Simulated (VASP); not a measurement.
# InAs: single point with LDA

InAs:

```xyz
2
Lattice="0.0000 3.0536 3.0536 3.0536 0.0000 3.0536 3.0536 3.0536 0.0000" Properties=species:S:1:pos:R:3 pbc="T T T"
In    4.5803    4.5803    4.5803
As    0.0000    0.0000    0.0000
```

| Quantity | Value |
| --- | --- |
| Program | VASP 6.6.1 |
| Task | single point |
| Functional | LDA |
| Potentials or basis | VASP PAW LDA potentials, release 64 (In_d, As) |
| Cutoff | 500 eV |
| k mesh | 6 × 6 × 6 |
| Occupations | fermi-dirac, width 0.1 eV |
| Spin | no spin polarisation |
| Dipole correction | no |
| Further INCAR settings | ALGO = Normal; EDIFF = 1e-06; NBANDS = 16 |

```
Pressure               : -2.0 GPa
Band gap on the k mesh : zero (filled and empty bands touch)
```

Levels at points of the mesh, in eV from the Fermi level:
| k point | band 6 | band 7 | band 8 | band 9 | band 10 | band 11 | band 12 | band 13 |
| --- | --- | --- | --- | --- | --- | --- | --- | --- |
| (0.00, 0.00, 0.00) | -11.84 | -0.66 | -0.11 | -0.11 | -0.11 | 3.69 | 3.69 | 3.69 |
| (0.50, 0.00, 0.00) | -10.45 | -5.81 | -1.07 | -1.07 | 0.62 | 4.47 | 4.47 | 6.52 |
| (0.50, 0.50, 0.00) | -9.94 | -5.91 | -2.37 | -2.37 | 1.34 | 1.83 | 8.70 | 8.81 |

Wall time 14 s on 1 thread of Intel Xeon 8481C (shared host), peak memory 0.15 GiB.

Caveat: semilocal functionals underestimate gaps, and a narrow one can read as zero; spin-orbit coupling is left out, which moves the levels of the heavy elements.
